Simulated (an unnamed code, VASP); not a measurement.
# ZrO2 in VASP and in the unnamed code

```
Zr O
1.0
    -0.13733    2.53101    2.53101
     2.53101   -0.13733    2.53101
     2.53101    2.53101   -0.13733
Zr O
1 2
Direct
  0.00000 0.00000 0.00000
  0.25358 0.25358 0.25358
  0.74642 0.74642 0.74642
```

Alike in both runs: functional PBEsol; k mesh 8 × 8 × 8; occupations gaussian, width 0.05 eV; no spin polarisation.

The unnamed code relaxed the structure, and its values are those at the end. VASP's run is a single point on that final structure, the one shown.

```csv
,VASP,unnamed code
version,VASP 6.6.1,unnamed code
potentials or method,"VASP PAW PBE potentials, release 64 (Zr_sv, O), cutoff 600 eV","scalar-relativistic, plane waves, PAW"
valence electrons in the cell,24,24
```

The unnamed code gave:

```
gap on the k mesh at the Fermi level (eV) : 3.16
least direct gap on the mesh (eV)         : 3.54
pressure (GPa)                            : -15.9
rms of the force components (eV/Å)        : 0.000
```

**Question.** Which values does VASP return?

**Answer.** gap on the k mesh at the Fermi level (eV): 3.16; least direct gap on the mesh (eV): 3.53; pressure (GPa): -15.8; rms of the force components (eV/Å): 0.006.

VASP's potentials were made for PBE, not for PBEsol. The unnamed code's warnings: stress scf threshold loose.

Run times:

|  | VASP | unnamed code |
| --- | --- | --- |
| wall time | not given | 19 s |
| run on | 1 core | 1 thread |
| processor | Intel Xeon 6975P-C (Granite Rapids) | Arm Neoverse N1 |
| launch command | `mpirun -np 1 vasp_std > vasp.out` | `dft run input.yaml --threads 1 --pin off --max-ram 2048MiB --backend cpu --events-out ev --progress --plain --runs-dir out` |

Each time is that of a single run on a shared host, so it is rough. The unnamed code's time covers its whole relaxation, of 4 steps. The unnamed code was a development build.
